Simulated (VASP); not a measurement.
MgSe (gw), 2 atoms in the cell. The structure is tetragonal, space group I-4m2 (No. 119). The conventional cell has a = 4.240 Å, b = 4.240 Å, c = 5.850 Å, α = 90.00°, β = 90.00°, γ = 90.00°. Within 3.4 Å of Mg (site symmetry -4m2) lie 4 Se at 2.58 Å. Se (site symmetry -4m2) has 4 Mg at 2.58 Å within 3.4 Å. 

```yaml
Program: VASP 6.6.1
Task: single point
Functional: PBEsol
Potentials_or_basis: VASP PAW PBE potentials, release 64 (Mg, Se)
Cutoff: 600 eV
k_mesh: 4 × 4 × 4
Occupations: gaussian, width 0.01 eV
Spin: no spin polarisation
Dipole_correction: no
Further_INCAR_settings: ALGO = Normal; EDIFF = 1e-06; NBANDS = 11
```

Potentials or basis: VASP PAW PBE potentials, release 64 (Mg, Se).

The run is started by

```bash
$ cat potpaw_PBE.64/Mg/POTCAR potpaw_PBE.64/Se/POTCAR > POTCAR
$ mpirun -np 1 vasp_std > vasp.out
```

Hardware: 1 thread of Intel(R) Xeon(R) Platinum 8375C CPU @ 2.90GHz (Ice Lake), on a shared host.

How long does it take, and how much memory?

Run time: 24 s on 1 thread of Intel(R) Xeon(R) Platinum 8375C CPU @ 2.90GHz (Ice Lake), on a shared host, peak memory 0.2 GiB. Counts: scf iterations 12, k points 13.
